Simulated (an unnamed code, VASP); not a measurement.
## HgTe in VASP and in the unnamed code

Contents of POSCAR:

```
HgTe
1.0
    4.6554375016      0.0000000000      0.0000000000
   -2.3277187508      4.0317271421      0.0000000000
    0.0000000000      0.0000000000     10.4231886400
Hg Te
3 3
Direct
    0.3161415300      0.3161415300      0.0000000000
    0.0000000000      0.6838584700      0.6666666667
    0.6838584700      0.0000000000      0.3333333333
    0.4855709500      0.4855709500      0.5000000000
    0.0000000000      0.5144290500      0.1666666667
    0.5144290500      0.0000000000      0.8333333333
```

INCAR.step1

```
  PREC = Accurate
  ENCUT = 520
  ISMEAR = 0
  SIGMA = 0.05
  LREAL = False
  LASPH = True
  NELM = 100
  NBANDS = 36
  GGA = PE
  ALGO = Normal
  EDIFF = 1E-4
  LWAVE = True
  LCHARG = False
```

File INCAR.step2:

```
  PREC = Accurate
  ENCUT = 520
  EDIFF = 1E-6
  ISMEAR = 0
  SIGMA = 0.05
  LREAL = False
  LASPH = True
  NELM = 100
  ALGO = Normal
  ISIF = 2
  LWAVE = False
  LCHARG = False
  METAGGA = R2SCAN
  LMIXTAU = True
  NBANDS = 36
  ISTART = 1
```

File KPOINTS:

```
regular mesh
0
Gamma
  6 6 4
```

Input for the unnamed code:

```yaml
crystal:
  lattice:
    - [4.6554375016, 0.0, 0.0]
    - [-2.3277187508, 4.0317271421, 0.0]
    - [0.0, 0.0, 10.42318864]
  atoms:
    - { symbol: Hg, position: [0.31614153, 0.31614153, 0.0] }
    - { symbol: Hg, position: [0.0, 0.68385847, 0.6666666667] }
    - { symbol: Hg, position: [0.68385847, 0.0, 0.3333333333] }
    - { symbol: Te, position: [0.48557095, 0.48557095, 0.5] }
    - { symbol: Te, position: [0.0, 0.51442905, 0.1666666667] }
    - { symbol: Te, position: [0.51442905, 0.0, 0.8333333333] }
basis:
  ecutwfc: 500
kpoints:
  mp_grid: { grid: [6, 6, 4] }
hamiltonian:
  xc: r2scan
scf:
  occupations: { method: gaussian, width: 0.05 }
output:
  forces: true
  stress: true
  eigenvalues: true
```

Alike in both runs: task single point; functional r2SCAN; k mesh 6 × 6 × 4; occupations gaussian, width 0.05 eV; no spin polarisation.

|  | VASP | unnamed code |
| --- | --- | --- |
| version | VASP 6.6.1 | unnamed code |
| potentials or method | VASP PAW PBE potentials, release 64 (Hg, Te), cutoff 520 eV | scalar-relativistic, plane waves, PAW |
| valence electrons in the cell | 54 | 108 |

VASP gave:

* gap on the k mesh at the Fermi level (eV): 0.85
* least direct gap on the mesh (eV): 1.03
* pressure (GPa): 0.0
* traceless stress, the component that is largest in VASP (GPa): -0.09
* rms of the force components (eV/Å): 0.002

Q: Which values does the unnamed code return?

A: gap on the k mesh at the Fermi level (eV): 0.87; least direct gap on the mesh (eV): 1.05; pressure (GPa): -0.2; traceless stress, the component that is largest in VASP (GPa): -0.11; rms of the force components (eV/Å): 0.014.

VASP's potentials were made for PBE, not for r2SCAN. Atom by atom the forces differ by 0.014 eV/Å (rms over components). VASP's potentials hold 54 valence electrons a cell and the unnamed code's 108, so a difference there can come from the potentials and not from the codes.

Spin-orbit coupling is off throughout.

Cost of the runs:

|  | VASP | unnamed code |
| --- | --- | --- |
| wall time | not given | 24 s |
| run on | 1 core | 2 threads |
| processor | Intel Xeon Platinum 8259CL (Skylake/Cascade Lake) | virtual AMD Turin (Zen 5) |
| launch command | `mpirun -np 1 vasp_std > vasp.out` | `dft run input.yaml --threads 2 --pin off --max-ram 5120MiB --backend cpu --events-out ev --progress --plain --runs-dir out` |

Each time is that of a single run on a shared host, so it is rough. A run may also have computed things that aren't shown. The unnamed code was a development build. These times show the scale of the cost.
